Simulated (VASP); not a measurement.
# KTaO3 (Pm-3m) in VASP: notebook

Runs on KTaO3. Level: PBE. Tasks: single point.

Program: VASP 6.6.1. These are calculated values, not measurements. Logs are shortened: lines on timing, memory, paths and dates and some standing lists are left out, and cuts for length are marked.

**1. The cell of the first run**

The structure is cubic, space group Pm-3m (No. 221). The conventional cell has a = 3.988 Å, b = 3.988 Å, c = 3.988 Å, α = 90.00°, β = 90.00°, γ = 90.00°. Within 3.7 Å of K (site symmetry m-3m) lie 12 O at 2.82 Å and 8 Ta at 3.45 Å. Ta (site symmetry m-3m) has 6 O at 1.99 Å within 2.6 Å. O (site symmetry 4/mmm) has 2 Ta at 1.99 Å within 2.6 Å.

**2. Single point, PBE**

Input file INCAR:

```
PREC = Accurate
ENCUT = 600
EDIFF = 1E-6
ISMEAR = 0
SIGMA = 0.02
LREAL = F
LASPH = T
NELM = 120
ALGO = Normal
ISIF = 2
LWAVE = F
LCHARG = F
GGA = PE
NBANDS = 27
GGA_COMPAT = F
```

Input file KPOINTS:

```
regular mesh
0
Gamma
  10 10 10
```

Input file POSCAR:

```
KTaO3
1.0
    3.9883000000      0.0000000000      0.0000000000
    0.0000000000      3.9883000000      0.0000000000
    0.0000000000      0.0000000000      3.9883000000
K Ta O
1 1 3
Direct
    0.5000000000      0.5000000000      0.5000000000
    0.0000000000      0.0000000000      0.0000000000
    0.5000000000      0.0000000000      0.0000000000
    0.0000000000      0.5000000000      0.0000000000
    0.0000000000      0.0000000000      0.5000000000
```

Potentials or basis: VASP PAW PBE potentials, release 64 (K_sv, Ta_pv, O).

Command:

```bash
$ cat potpaw_PBE.64/K_sv/POTCAR potpaw_PBE.64/Ta_pv/POTCAR potpaw_PBE.64/O/POTCAR > POTCAR
$ mpirun -np 1 vasp_std > vasp.out
```

OUTCAR:

```text
PREC = Accurate
   ENCUT = 600
   EDIFF = 1E-6
   ISMEAR = 0
   LREAL = F
   LASPH = T
   NELM = 120
   ISIF = 2
   GGA = PE

 ion  position               nearest neighbor table
   1  0.500  0.500  0.500-   3 2.82   4 2.82   5 2.82   3 2.82   4 2.82   3 2.82   5 2.82   3 2.82
                             4 2.82   5 2.82   4 2.82   5 2.82   2 3.45   2 3.45   2 3.45   2 3.45
   2  0.000  0.000  0.000-   3 1.99   4 1.99   5 1.99   5 1.99   4 1.99   3 1.99   1 3.45   1 3.45
                             1 3.45   1 3.45   1 3.45   1 3.45   1 3.45   1 3.45
   3  0.500  0.000  0.000-   2 1.99   2 1.99   1 2.82   1 2.82   1 2.82   1 2.82
   4  0.000  0.500  0.000-   2 1.99   2 1.99   1 2.82   1 2.82   1 2.82   1 2.82
   5  0.000  0.000  0.500-   2 1.99   2 1.99   1 2.82   1 2.82   1 2.82   1 2.82

  LATTYP: Found a simple cubic cell.
 ALAT       =     3.9883000000

  Lattice vectors:

 A1 = (   3.9883000000,   0.0000000000,   0.0000000000)
 A2 = (   0.0000000000,   3.9883000000,   0.0000000000)
 A3 = (   0.0000000000,   0.0000000000,   3.9883000000)

Analysis of symmetry for initial positions (statically):
=====================================================================
 Subroutine PRICEL returns:
 Original cell was already a primitive cell.

 Routine SETGRP: Setting up the symmetry group for a
 simple cubic supercell.

 Subroutine GETGRP returns: Found 48 space group operations
 (whereof 48 operations were pure point group operations)
 out of a pool of 48 trial point group operations.

The static configuration has the point symmetry O_h .

Analysis of symmetry for dynamics (positions and initial velocities):
=====================================================================
 Subroutine PRICEL returns:
 Original cell was already a primitive cell.

 Routine SETGRP: Setting up the symmetry group for a
 simple cubic supercell.

 Subroutine GETGRP returns: Found 48 space group operations
 (whereof 48 operations were pure point group operations)
 out of a pool of 48 trial point group operations.

The dynamic configuration has the point symmetry O_h .

 Subroutine INISYM returns: Found 48 space group operations
 (whereof 48 operations are pure point group operations),
 and found     1 'primitive' translations

----------------------------------------------------------------------------------------

                                     Primitive cell

  volume of cell :      63.4400

  direct lattice vectors                    reciprocal lattice vectors
     3.988300000  0.000000000  0.000000000     0.250733395  0.000000000  0.000000000
     0.000000000  3.988300000  0.000000000     0.000000000  0.250733395  0.000000000
     0.000000000  0.000000000  3.988300000     0.000000000  0.000000000  0.250733395

  length of vectors
     3.988300000  3.988300000  3.988300000     0.250733395  0.250733395  0.250733395

  position of ions in fractional coordinates (direct lattice)
     0.500000000  0.500000000  0.500000000
     0.000000000  0.000000000  0.000000000
     0.500000000  0.000000000  0.000000000
     0.000000000  0.500000000  0.000000000
     0.000000000  0.000000000  0.500000000

  ion indices of the primitive-cell ions
   primitive index   ion index
                 1           1
                 2           2
                 3           3
                 4           4
                 5           5

----------------------------------------------------------------------------------------

 KPOINTS: regular mesh

Automatic generation of k-mesh.
 Grid dimensions read from file:
 generate k-points for:   10   10   10

 Generating k-lattice:

  Cartesian coordinates                     Fractional coordinates (reciprocal lattice)
     0.025073340  0.000000000  0.000000000     0.100000000  0.000000000  0.000000000
     0.000000000  0.025073340  0.000000000     0.000000000  0.100000000  0.000000000
     0.000000000  0.000000000  0.025073340     0.000000000  0.000000000  0.100000000

  Length of vectors
     0.025073340  0.025073340  0.025073340

  Shift w.r.t. Gamma in fractional coordinates (k-lattice)
     0.000000000  0.000000000  0.000000000

 Subroutine IBZKPT returns following result:
 ===========================================

 Found     56 irreducible k-points:

 Following reciprocal coordinates:
            Coordinates               Weight
  0.000000  0.000000  0.000000      1.000000
  0.100000  0.000000  0.000000      6.000000
  0.200000  0.000000  0.000000      6.000000
  0.300000  0.000000  0.000000      6.000000
  0.400000  0.000000  0.000000      6.000000
  0.500000  0.000000  0.000000      3.000000
[... 16 lines left out ...]
  0.200000  0.100000  0.100000     24.000000
  0.300000  0.100000  0.100000     24.000000
 [... further k-points ...]
   k-points           NKPTS =     56   k-points in BZ     NKDIM =     56   number of bands    NBANDS=     27
   number of dos      NEDOS =    301   number of ions     NIONS =      5
   total plane-waves  NPLWV =  32768
   dimension x,y,z NGX =    32 NGY =   32 NGZ =   32
   dimension x,y,z NGXF=    64 NGYF=   64 NGZF=   64
   ions per type =               1   1   3
   NGX,Y,Z   is equivalent  to a cutoff of  13.34, 13.34, 13.34 a.u.
   NGXF,Y,Z  is equivalent  to a cutoff of  26.68, 26.68, 26.68 a.u.
 SYSTEM =  unknown system
   PREC   = accura    normal or accurate (medium, high low for compatibility)
   ISTART =      0    job   : 0-new  1-cont  2-samecut
   ICHARG =      2    charge: 1-file 2-atom 10-const
   ISPIN  =      1    spin polarized calculation?
   LNONCOLLINEAR =      F non collinear calculations
   LSORBIT =      F    spin-orbit coupling
   LASPH  =      T    aspherical Exc in radial PAW
   ENCUT  =  600.0 eV  44.10 Ry    6.64 a.u.   7.97  7.97  7.97*2*pi/ulx,y,z
   NELM   =    120;   NELMIN=  2; NELMDL= -5     # of ELM steps
   EDIFF  = 0.1E-05   stopping-criterion for ELM
   LREAL  =      F    real-space projection
   EDIFFG = 0.1E-04   stopping-criterion for IOM
   NSW    =      0    number of steps for IOM
   IBRION =     -1    ionic relax: 0-MD 1-quasi-New 2-CG
   NFREE  =      0    steps in history (QN), initial steepest desc. (CG)
   ISIF   =      2    stress and relaxation
   ISYM   =      2    0-nonsym 1-usesym 2-fastsym
   POTIM  = 0.5000    time-step for ionic-motion
   TEBEG  =    0.0;   TEEND  =   0.0 temperature during run
   PSTRESS=    0.0 pullay stress
   NELECT =      38.0000    total number of electrons
   NUPDOWN=      -1.0000    fix difference up-down
   EMIN   =  10.00;   EMAX   =-10.00  energy-range for DOS
   EFERMI =   0.00;   METHOD = LEGACY
   ISMEAR =     0;   SIGMA  =   0.02  broadening in eV -4-tet -1-fermi 0-gaus
   EFERMI_NEDOS =   21; number of points for ismear=-14 and -15
   IALGO  =     38    algorithm
   IMIX   =      4    mixing-type and parameters
     AMIX     =   0.40;   BMIX     =  1.00
     AMIX_MAG =   1.60;   BMIX_MAG =  1.00
  volume/ion in A,a.u.               =      12.69        85.62
  Fermi-wavevector in a.u.,A,eV,Ry     =   1.380008  2.607837 25.911228  1.904422
  Thomas-Fermi vector in A             =   2.504925
   LORBIT       =      0    0 simple, 1 ext, 2 COOP (PROOUT), +10 PAW based schemes
   GGA     = PE    functional components
   LHFCALC =     F    Hartree Fock is set to
   AEXX    =    0.0000 exact exchange contribution
   IVDW    =     0    specifies the selected vdW correction
   LEPSILON=     F    determine dielectric tensor
   LRPA    =     F    only Hartree local field effects (RPA)
 non-spin polarized calculation
 Gauss-broadening in eV      SIGMA  =   0.02
  energy-cutoff  :      600.00
  volume of cell :       63.44
 maximum number of plane-waves:      2176
 NGX is ok and might be reduce to    32

 number of electron      37.9999990 magnetization

 Free energy of the ion-electron system (eV)
  ---------------------------------------------------
  ext. energy  EPLUGINS =         0.00000000
  ---------------------------------------------------
  free energy    TOTEN  =       -41.03835165 eV

  energy without entropy =      -41.03835165  energy(sigma->0) =      -41.03835165

 E-fermi :   1.8900     XC(G=0): -10.8737

 val. band max:        1.8002792591   @ k =   0.5000   0.5000   0.5000
 cond. band min:       3.9775319960   @ k =   0.0000   0.0000   0.0000
 fundamental gap:      2.1772527369
 Fermi energy:         1.8899622197

 k-point     1 :       0.0000    0.0000    0.0000
  band No.  band energies     occupation
      1     -32.3225      2.00000
      2     -32.3225      2.00000
      3     -32.3225      2.00000
      4     -25.5210      2.00000
      5     -15.7514      2.00000
      6     -15.0446      2.00000
[... 19 lines left out ...]
     26       9.8655      0.00000
     27       9.8655      0.00000

 k-point     2 :       0.1000    0.0000    0.0000
  band No.  band energies     occupation
      1     -32.3313      2.00000
      2     -32.3222      2.00000
      3     -32.3222      2.00000
      4     -25.5183      2.00000
      5     -15.7198      2.00000
      6     -15.0424      2.00000
[... 19 lines left out ...]
     26       9.9938      0.00000
     27      10.0116      0.00000

 k-point     3 :       0.2000    0.0000    0.0000
  band No.  band energies     occupation
      1     -32.3541      2.00000
      2     -32.3213      2.00000
      3     -32.3213      2.00000
      4     -25.5113      2.00000
      5     -15.6665      2.00000
      6     -15.0367      2.00000
[... 19 lines left out ...]
     26      10.3384      0.00000
     27      10.5124      0.00000

 k-point     4 :       0.3000    0.0000    0.0000
  band No.  band energies     occupation
      1     -32.3821      2.00000
      2     -32.3203      2.00000
      3     -32.3203      2.00000
      4     -25.5027      2.00000
      5     -15.6432      2.00000
      6     -15.0296      2.00000
[... 19 lines left out ...]
     26      10.7842      0.00000
     27      11.4813      0.00000

 k-point     5 :       0.4000    0.0000    0.0000
  band No.  band energies     occupation
      1     -32.4046      2.00000
      2     -32.3194      2.00000
      3     -32.3194      2.00000
      4     -25.4958      2.00000
      5     -15.6438      2.00000
      6     -15.0239      2.00000
[... 19 lines left out ...]
     26      11.1647      0.00000
     27      12.3411      0.00000

 k-point     6 :       0.5000    0.0000    0.0000
  band No.  band energies     occupation
      1     -32.4131      2.00000
      2     -32.3190      2.00000
      3     -32.3190      2.00000
      4     -25.4931      2.00000
      5     -15.6468      2.00000
      6     -15.0217      2.00000
[... 444 lines left out ...]
      1     -32.4085      2.00000
      2     -32.4085      2.00000
      3     -32.3156      2.00000
      4     -25.4789      2.00000
      5     -15.2785      2.00000
      6     -14.1992      2.00000
[... 19 lines left out ...]
     26      13.7583      0.00000
     27      13.7598      0.00000

 k-point    22 :       0.1000    0.1000    0.1000
  band No.  band energies     occupation
      1     -32.3309      2.00000
      2     -32.3305      2.00000
      3     -32.3305      2.00000
      4     -25.5133      2.00000
      5     -15.6423      2.00000
      6     -14.9696      2.00000
[... 19 lines left out ...]
     26      10.2617      0.00000
     27      10.2617      0.00000

 k-point    23 :       0.2000    0.1000    0.1000
  band No.  band energies     occupation
      1     -32.3534      2.00000
      2     -32.3298      2.00000
      3     -32.3296      2.00000
      4     -25.5070      2.00000
      5     -15.5678      2.00000
      6     -14.9628      2.00000
[... 19 lines left out ...]
     26      10.5765      0.00000
     27      10.7177      0.00000

 k-point    24 :       0.3000    0.1000    0.1000
  band No.  band energies     occupation
      1     -32.3814      2.00000
      2     -32.3287      2.00000
      3     -32.3285      2.00000
      4     -25.4991      2.00000
      5     -15.5284      2.00000
      6     -14.9544      2.00000
[... 19 lines left out ...]
     26      10.9906      0.00000
     27      11.6312      0.00000

 [... further k-points ...]

------------------------ aborting loop because EDIFF is reached ----------------------------------------

  FORCE on cell =-STRESS in cart. coord.  units (eV):
  Direction    XX          YY          ZZ          XY          YZ          ZX
  --------------------------------------------------------------------------------------
  -------------------------------------------------------------------------------------
  Total        2.3372356      2.3372356      2.3372356      0.0000000      0.0000000     -0.0000000
  in kB       59.0268517     59.0268517     59.0268517      0.0000000      0.0000000     -0.0000000
  external PRESSURE =      59.0268517 kB  Pullay stress =       0.0000000 kB

 VOLUME and BASIS-vectors are now :
 -----------------------------------------------------------------------------
  energy-cutoff  :      600.00
  volume of cell :       63.44
      direct lattice vectors                 reciprocal lattice vectors
     3.988300000  0.000000000  0.000000000     0.250733395  0.000000000  0.000000000
     0.000000000  3.988300000  0.000000000     0.000000000  0.250733395  0.000000000
     0.000000000  0.000000000  3.988300000     0.000000000  0.000000000  0.250733395

 POSITION                                       TOTAL-FORCE (eV/Angst)
 -----------------------------------------------------------------------------------
      1.99415      1.99415      1.99415         0.000000      0.000000      0.000000
      0.00000      0.00000      0.00000         0.000000      0.000000      0.000000
      1.99415      0.00000      0.00000         0.000000      0.000000      0.000000
      0.00000      1.99415      0.00000         0.000000      0.000000      0.000000
      0.00000      0.00000      1.99415         0.000000      0.000000      0.000000
 -----------------------------------------------------------------------------------
    total drift:                                0.000000      0.000000     -0.000000

  FREE ENERGIE OF THE ION-ELECTRON SYSTEM (eV)
  ---------------------------------------------------
  free  energy   TOTEN  =       -41.0383516459 eV

  energy  without entropy=      -41.0383516459  energy(sigma->0) =      -41.03835165
```

It used 62 s of CPU time on 1 thread of Intel Xeon 8481C (shared host).

What came out:

| Property | Result |
| --- | --- |
| Free energy | -41.0384 eV |
| Pressure | 5.9 GPa |
| Band gap on the k mesh | 2.18 eV (least direct gap 2.80 eV) |

Caveat: the cell stands under pressure; spin-orbit coupling is left out, which moves the levels of the heavy elements.

**3. Single point, PBE**

Input file INCAR:

```
SYSTEM = KTaO3
ALGO     = Normal         ! electronic algorithm
EDIFF    = 1E-6           ! SCF threshold, eV
ENCUT    = 600            ! plane-wave cutoff, eV
GGA      = PE             ! functional
GGA_COMPAT= .False.      
ISIF     = 2              ! what is computed and relaxed
ISMEAR   = 0              ! smearing method
LASPH    = .True.         ! aspherical terms in the spheres
LCHARG   = .True.         ! write CHGCAR
LELF     = .True.         ! ELF
LREAL    = .False.        ! projectors in reciprocal space
LVHAR    = .True.       
LWAVE    = .False.        ! write WAVECAR
NBANDS   = 27             ! bands
NELM     = 120            ! most SCF steps
PREC     = Accurate       ! precision mode
SIGMA    = 0.02           ! smearing width, eV
```

Input file KPOINTS:

```
k-points
0
Gamma
  6 6 6
  0 0 0
```

POSCAR is that of step 2.

Potentials or basis: VASP PAW PBE potentials, release 64 (K_sv, Ta_pv, O).

Command:

```bash
$ cat potpaw_PBE.64/K_sv/POTCAR potpaw_PBE.64/Ta_pv/POTCAR potpaw_PBE.64/O/POTCAR > POTCAR
$ mpirun -np 1 vasp_std > vasp.out
```

Wall time 29 s (1 thread of Intel Xeon 8481C, shared host); peak memory 0.2 GiB.

Results (log left out):

```yaml
Free_energy: -41.0372 eV
Pressure: 5.9 GPa
Band_gap_on_the_k_mesh: 2.18 eV (least direct gap 2.80 eV)
```

Levels at points of the mesh, in eV from the valence-band top:
| k point | band 17 | band 18 | band 19 | band 20 | band 21 | band 22 |
| --- | --- | --- | --- | --- | --- | --- |
| (0.00, 0.00, 0.00) | -0.62 | -0.62 | -0.62 | 2.18 | 2.18 | 2.18 |
| (0.50, 0.00, 0.00) | -1.51 | -0.85 | -0.85 | 2.33 | 5.02 | 5.02 |
| (0.50, 0.50, 0.00) | -1.43 | -1.43 | -0.04 | 5.06 | 5.06 | 6.34 |
| (0.50, 0.50, 0.50) | 0.00 | 0.00 | 0.00 | 6.48 | 6.48 | 6.48 |

Caveat: the cell stands under pressure; spin-orbit coupling is left out, which moves the levels of the heavy elements.

**4. Single point, PBE**

Input file INCAR:

```
SYSTEM = KTaO3
  PREC = Accurate
  ENCUT = 600
  EDIFF = 1E-6
  ISMEAR = 0
  SIGMA = 0.02
  LREAL = .FALSE.
  LASPH = .TRUE.
  NELM = 120
  ALGO = Normal
  ISIF = 2
  LWAVE = .FALSE.
  LCHARG = .TRUE.
  GGA = PE
  LELF = .TRUE.
  LVHAR = .TRUE.
  NBANDS = 27
  GGA_COMPAT = .FALSE.
```

Input file KPOINTS:

```
Automatic mesh
0
G
  12 12 12
  0 0 0
```

POSCAR is that of step 3.

Command:

```bash
$ cat potpaw_PBE.64/K_sv/POTCAR potpaw_PBE.64/Ta_pv/POTCAR potpaw_PBE.64/O/POTCAR > POTCAR
$ mpirun -np 1 vasp_std > vasp.out
```

Run time: 1.9 min. Hardware: 1 thread of Intel Xeon 8481C, shared host; peak memory 0.3 GiB.

It converged, with:

- Free energy: -41.0383 eV
- Pressure: 5.9 GPa
- Band gap on the k mesh: 2.18 eV (least direct gap 2.80 eV)

Levels at points of the mesh, in eV from the valence-band top:
```
           k point  band 17  band 18  band 19  band 20  band 21  band 22
(0.00, 0.00, 0.00)    -0.62    -0.62    -0.62     2.18     2.18     2.18
(0.50, 0.00, 0.00)    -1.51    -0.85    -0.85     2.34     5.02     5.02
(0.50, 0.50, 0.00)    -1.43    -1.43    -0.04     5.06     5.06     6.34
(0.50, 0.50, 0.50)     0.00     0.00     0.00     6.48     6.48     6.48
```

Caveat: the cell stands under pressure; spin-orbit coupling is left out, which moves the levels of the heavy elements. A k mesh can miss the band edges.

**5. Overview**

| k mesh | gap on the mesh (eV) | pressure (GPa) |
| --- | --- | --- |
| 10 × 10 × 10 | 2.18 | 5.9 |
| 6 × 6 × 6 | 2.18 | 5.9 |
| 12 × 12 × 12 | 2.18 | 5.9 |

Alike in all rows: task single point; level PBE; potentials or basis VASP PAW PBE potentials, release 64 (K_sv, Ta_pv, O); no spin polarisation; cell as given; cutoff (eV) 600; smearing gaussian 0.02 eV.

Caveats: the cell stands under pressure; spin-orbit coupling is left out, which moves the levels of the heavy elements.

Absolute energies hang on the potentials; compare differences alone.
